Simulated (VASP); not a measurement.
# CO2 (I-42d) in VASP: further runs, part 2 of 2

VASP 6.6.1. Earlier steps stand in the parts before.

## 3. Single point, r2SCAN

This run uses another cell than the first one, of 7.56 Å³/atom.

Contents of POSCAR:

```
CO2
1.0
   -1.9548127151      1.9548127151      2.9673315054
    1.9548127151     -1.9548127151      2.9673315054
    1.9548127151      1.9548127151     -2.9673315054
C O
2 4
Direct
    0.0000000000      0.0000000000      0.0000000000
    0.7500000000      0.2500000000      0.5000000000
    0.3750000000      0.2923507873      0.4173507873
    0.7076492127      0.1250000000      0.0826492127
    0.8750000000      0.9576492127      0.5826492127
    0.0423507873      0.6250000000      0.9173507873
```

Contents of INCAR.step1:

```
PREC = Accurate
ENCUT = 520
ISMEAR = 0
SIGMA = 0.01
LREAL = False
LASPH = True
NELM = 80
NBANDS = 25
GGA = PE
ALGO = Normal
EDIFF = 1E-4
LWAVE = True
LCHARG = False
```

Contents of INCAR.step2:

```
PREC = Accurate
ENCUT = 520
EDIFF = 1E-6
ISMEAR = 0
SIGMA = 0.01
LREAL = False
LASPH = True
NELM = 80
ALGO = Normal
ISIF = 2
LWAVE = False
LCHARG = False
METAGGA = R2SCAN
LMIXTAU = True
NBANDS = 25
ISTART = 1
```

Contents of KPOINTS:

```
regular mesh
0
Gamma
  8 8 8
```

Potentials or basis: VASP PAW PBE potentials, release 64 (C, O).

On the command line:

```
> cat potpaw_PBE.64/C/POTCAR potpaw_PBE.64/O/POTCAR > POTCAR
> cp INCAR.step1 INCAR
> mpirun -np 1 vasp_std > vasp.out
> cp INCAR.step2 INCAR
> mpirun -np 1 vasp_std > vasp.out
```

OUTCAR:

```text
PREC = Accurate
   ENCUT = 520
   EDIFF = 1E-6
   ISMEAR = 0
   LREAL = False
   LASPH = True
   NELM = 80
   ISIF = 2
   METAGGA = R2SCAN
   ISTART = 1

 ion  position               nearest neighbor table
   1  0.000  0.000  0.000-   6 1.39   4 1.39   5 1.39   3 1.39
   2  0.750  0.250  0.500-   3 1.39   4 1.39   5 1.39   6 1.39
   3  0.375  0.292  0.417-   2 1.39   1 1.39
   4  0.708  0.125  0.083-   1 1.39   2 1.39
   5  0.875  0.958  0.583-   1 1.39   2 1.39
   6  0.042  0.625  0.917-   1 1.39   2 1.39

[... 880 lines left out ...]
  -------------------------------------------------------------------------------------
  Total        0.6734943      0.6734943      0.5597233      0.0000000     -0.0000000      0.0000000
  in kB       23.7907510     23.7907510     19.7718622      0.0000000     -0.0000000      0.0000000
  external PRESSURE =      22.4511214 kB  Pullay stress =       0.0000000 kB

 VOLUME and BASIS-vectors are now :
 -----------------------------------------------------------------------------
  energy-cutoff  :      520.00
  volume of cell :       45.36
      direct lattice vectors                 reciprocal lattice vectors
    -1.954812715  1.954812715  2.967331505     0.000000000  0.255778979  0.168501564
     1.954812715 -1.954812715  2.967331505     0.255778979  0.000000000  0.168501564
     1.954812715  1.954812715 -2.967331505     0.255778979  0.255778979  0.000000000

 POSITION                                       TOTAL-FORCE (eV/Angst)
 -----------------------------------------------------------------------------------
      0.00000      0.00000      0.00000         0.000000      0.000000      0.000000
      0.00000      1.95481      1.48367         0.000000     -0.000000      0.000000
      0.65428      0.97741      0.74183         0.129378     -0.000000     -0.000000
     -0.97741      1.30053      2.22550         0.000000     -0.129378      0.000000
      1.30053      0.97741      3.70916        -0.129378      0.000000      0.000000
      2.93222      0.65428     -0.74183        -0.000000      0.129378     -0.000000
 -----------------------------------------------------------------------------------
    total drift:                                0.000002      0.000002      0.000002

  FREE ENERGIE OF THE ION-ELECTRON SYSTEM (eV)
  ---------------------------------------------------
  free  energy   TOTEN  =       -49.3659212935 eV

  energy  without entropy=      -49.3659212935  energy(sigma->0) =      -49.36592129
```

OSZICAR.step1:

```text
N       E                     dE             d eps       ncg     rms          rms(c)
DAV:   1     0.152305552838E+03    0.15231E+03   -0.18655E+04  2958   0.128E+03
DAV:   2    -0.387597369601E+02   -0.19107E+03   -0.18428E+03  3759   0.298E+02
DAV:   3    -0.463464296799E+02   -0.75867E+01   -0.75408E+01  3913   0.578E+01
DAV:   4    -0.464089018718E+02   -0.62472E-01   -0.62415E-01  3513   0.595E+00
DAV:   5    -0.464094896531E+02   -0.58778E-03   -0.58750E-03  3938   0.549E-01    0.131E+01
DAV:   6    -0.434046579483E+02    0.30048E+01   -0.61600E+00  3598   0.204E+01    0.524E+00
DAV:   7    -0.433895574652E+02    0.15100E-01   -0.71936E-01  3765   0.580E+00    0.293E+00
DAV:   8    -0.433832342938E+02    0.63232E-02   -0.68338E-02  3433   0.241E+00    0.560E-01
DAV:   9    -0.433793265117E+02    0.39078E-02   -0.14869E-02  3587   0.106E+00    0.208E-01
DAV:  10    -0.433795433118E+02   -0.21680E-03   -0.23831E-03  3938   0.346E-01    0.710E-02
DAV:  11    -0.433794973900E+02    0.45922E-04   -0.18024E-04  2445   0.113E-01
   1 F= -.43379497E+02 E0= -.43379497E+02  d E =-.645334E-56
```

It took 2.8 min on 1 thread of Intel Xeon 6975P-C (Granite Rapids), shared host; peak memory 0.19 GiB.

What came out:

* Free energy: -49.3659 eV
* Pressure: 2.2 GPa
* Largest force: 0.129 eV/Å
* Band gap on the k mesh: 8.48 eV (least direct gap 8.88 eV)

Forces in eV/Å, atoms in the order of the input:
```
C    0.000  0.000  0.000
C    0.000  0.000  0.000
O    0.129  0.000  0.000
O    0.000 -0.129  0.000
O   -0.129  0.000  0.000
O    0.000  0.129  0.000
```

Levels at points of the mesh, in eV from the valence-band top:
```tsv
k point	band 12	band 13	band 14	band 15	band 16	band 17	band 18	band 19	band 20	band 21
(0.00, 0.00, 0.00)	-1.31	-1.31	-0.84	-0.84	-0.40	8.48	10.27	10.38	10.38	13.47
(0.50, 0.00, 0.00)	-2.40	-1.76	-1.47	-0.44	0.00	9.23	10.55	10.71	11.37	13.62
(0.50, 0.50, 0.00)	-2.77	-0.70	-0.70	-0.55	-0.55	9.92	9.92	10.97	10.97	12.80
(0.50, 0.50, 0.50)	-3.26	-2.94	-2.94	-0.05	-0.05	9.86	9.86	11.81	11.81	12.40
```

Caveat: the PAW data sets were made with another functional, which shifts forces and pressure a little.

## 4. Single point, r2SCAN (7.79 Å³/atom)

This run uses another cell than the first one, of 7.79 Å³/atom.

POSCAR, as its differences from that of step 3:

```diff
@@ -2,5 +2,5 @@
 1.0
-   -1.9548127151      1.9548127151      2.9673315054
-    1.9548127151     -1.9548127151      2.9673315054
-    1.9548127151      1.9548127151     -2.9673315054
+   -1.9741685552      1.9741685552      2.9967129361
+    1.9741685552     -1.9741685552      2.9967129361
+    1.9741685552      1.9741685552     -2.9967129361
 C O
```

Contents of INCAR.step1:

```
SYSTEM = CO2
ALGO     = Normal         ! electronic algorithm
EDIFF    = 1E-4           ! SCF threshold, eV
ENCUT    = 520            ! plane-wave cutoff, eV
GGA      = PE             ! functional
ISMEAR   = 0              ! smearing method
LASPH    = .True.         ! aspherical terms in the spheres
LCHARG   = .False.        ! write CHGCAR
LREAL    = .False.        ! projectors in reciprocal space
LWAVE    = .True.         ! write WAVECAR
NBANDS   = 25             ! bands
NELM     = 80             ! most SCF steps
PREC     = Accurate       ! precision mode
SIGMA    = 0.01           ! smearing width, eV
```

Contents of INCAR.step2:

```
SYSTEM = CO2
ALGO     = Normal         ! electronic algorithm
EDIFF    = 1E-6           ! SCF threshold, eV
ENCUT    = 520            ! plane-wave cutoff, eV
ISIF     = 2              ! what is computed and relaxed
ISMEAR   = 0              ! smearing method
ISTART   = 1            
LASPH    = .True.         ! aspherical terms in the spheres
LCHARG   = .False.        ! write CHGCAR
LMIXTAU  = .True.       
LREAL    = .False.        ! projectors in reciprocal space
LWAVE    = .False.        ! write WAVECAR
METAGGA  = R2SCAN         ! meta-GGA
NBANDS   = 25             ! bands
NELM     = 80             ! most SCF steps
PREC     = Accurate       ! precision mode
SIGMA    = 0.01           ! smearing width, eV
```

Contents of KPOINTS:

```
k-points
0
Gamma
  8 8 8
  0 0 0
```

On the command line:

```
> cat potpaw_PBE.64/C/POTCAR potpaw_PBE.64/O/POTCAR > POTCAR
> cp INCAR.step1 INCAR
> mpirun -np 1 vasp_std > vasp.out
> cp INCAR.step2 INCAR
> mpirun -np 1 vasp_std > vasp.out
```

Run time: 2.3 min. Hardware: 1 thread of Intel Xeon 6975P-C (Granite Rapids), shared host; peak memory 0.19 GiB.

It converged, with:

```
Free energy            : -49.3538 eV
Pressure               : -5.9 GPa
Largest force          : 0.292 eV/Å
Band gap on the k mesh : 8.36 eV (least direct gap 8.75 eV)
```

Forces on the atoms (eV/Å):
```
C    0.000  0.000  0.000
C    0.000  0.000  0.000
O   -0.292  0.000  0.000
O    0.000  0.292  0.000
O    0.292  0.000  0.000
O    0.000 -0.292  0.000
```

Stress tensor (GPa, compression positive):
```
-5.95  0.00  0.00
 0.00 -5.95  0.00
 0.00  0.00 -5.72
```

Levels at points of the mesh, in eV from the valence-band top:
| k point | band 13 | band 14 | band 15 | band 16 | band 17 | band 18 | band 19 | band 20 |
| --- | --- | --- | --- | --- | --- | --- | --- | --- |
| (0.00, 0.00, 0.00) | -1.26 | -0.81 | -0.81 | -0.38 | 8.36 | 9.74 | 10.09 | 10.09 |
| (0.50, 0.00, 0.00) | -1.68 | -1.38 | -0.41 | 0.00 | 8.99 | 10.15 | 10.37 | 11.07 |
| (0.50, 0.50, 0.00) | -0.65 | -0.65 | -0.54 | -0.54 | 9.57 | 9.57 | 10.67 | 10.67 |
| (0.50, 0.50, 0.50) | -2.86 | -2.86 | -0.03 | -0.03 | 9.63 | 9.63 | 11.39 | 11.39 |

Caveat: the cell stands under tension; the PAW data sets were made with another functional, which shifts forces and pressure a little.

## 5. Summary

```csv
cell,gap on the mesh (eV),pressure (GPa),largest force (eV/Å)
"a = 4.015 Å, angles 122.4, 122.4, 85.9°, 6 atoms",8.59,11.7,0.60
"a = 4.056 Å, angles 122.4, 122.4, 85.9°, 6 atoms",8.48,2.2,0.13
"a = 4.096 Å, angles 122.4, 122.4, 85.9°, 6 atoms",8.36,-5.9,0.29
```

Alike in all rows: task single point; level r2SCAN; potentials or basis VASP PAW PBE potentials, release 64 (C, O); no spin polarisation; k mesh 8 × 8 × 8; cutoff (eV) 520; smearing gaussian 0.01 eV.

Caveats: the PAW data sets were made with another functional, which shifts forces and pressure a little; the cell stands under pressure (at least some runs); the cell stands under tension (at least some runs).

Total energies depend on the potentials used, so only differences within one code and one set of settings carry meaning.
